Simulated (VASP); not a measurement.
Input of a VASP 6.6.1 run:

The input INCAR:

```
SYSTEM = TePt
PREC     = Accurate       ! precision mode
ENCUT    = 600            ! plane-wave cutoff, eV
EDIFF    = 1E-7           ! SCF threshold, eV
ISMEAR   = 0              ! smearing method
SIGMA    = 0.1            ! smearing width, eV
LREAL    = .False.        ! projectors in reciprocal space
LASPH    = .True.         ! aspherical terms in the spheres
NELM     = 80             ! most SCF steps
ALGO     = Normal         ! electronic algorithm
ISIF     = 3              ! what is computed and relaxed
LWAVE    = .False.        ! write WAVECAR
LCHARG   = .False.        ! write CHGCAR
GGA      = PS             ! functional
IBRION   = 2              ! ionic algorithm
NSW      = 70             ! ionic steps
EDIFFG   = -0.008         ! ionic threshold
PSTRESS  = -10.0
```

Contents of KPOINTS:

```
regular mesh
0
Gamma
  12 12 8
  0 0 0
```

Contents of POSCAR:

```
TePt
1.0
    4.2369851564      0.0000000000      0.0000000000
   -2.1184925782      3.6693367809      0.0000000000
    0.0000000000      0.0000000000      5.5598075803
Te Pt
2 2
Direct
    0.3333333333      0.6666666667      0.2500000000
    0.6666666667      0.3333333333      0.7500000000
    0.0000000000      0.0000000000      0.0000000000
    0.0000000000      0.0000000000      0.5000000000
```

Potentials or basis: VASP PAW PBE potentials, release 64 (Te, Pt).

Run with:

```bash
$ cat potpaw_PBE.64/Te/POTCAR potpaw_PBE.64/Pt/POTCAR > POTCAR
$ mpirun -np 1 vasp_std > vasp.out
```

Question: Predict the band gap on the k mesh.

Answer: Zero (bands 16 and 17 overlap by 1.40 eV).

Question: Estimate the relaxed cell.

Answer: a = 4.233 Å, b = 4.233 Å, c = 5.553 Å, α = 90.00°, β = 90.00°, γ = 120.00°.

Question: Predict the relaxed volume.

Answer: 21.54 Å³/atom.

Question: Estimate the space group after relaxing (to 0.1 Å).

Answer: P6_3/mmc (No. 194).

Final structure:
```
Te Pt
1.0
     4.23283    0.00000    0.00000
    -2.11641    3.66574    0.00000
     0.00000    0.00000    5.55286
Te Pt
2 2
Direct
  0.33333 0.66667 0.25000
  0.66667 0.33333 0.75000
  0.00000 0.00000 0.00000
  0.00000 0.00000 0.50000
```

Caveat: the cell is relaxed towards a set pressure, so the run minimises the enthalpy, not the energy; the PAW data sets were made with another functional, which shifts forces and pressure a little; spin-orbit coupling is left out, which moves the levels of the heavy elements.

Run time: the PBEsol cell relaxation behind this (4 atoms in its input) needed 6.3 min on one MPI rank of Intel Xeon Platinum 8488C (Sapphire Rapids). The host was shared with other jobs.
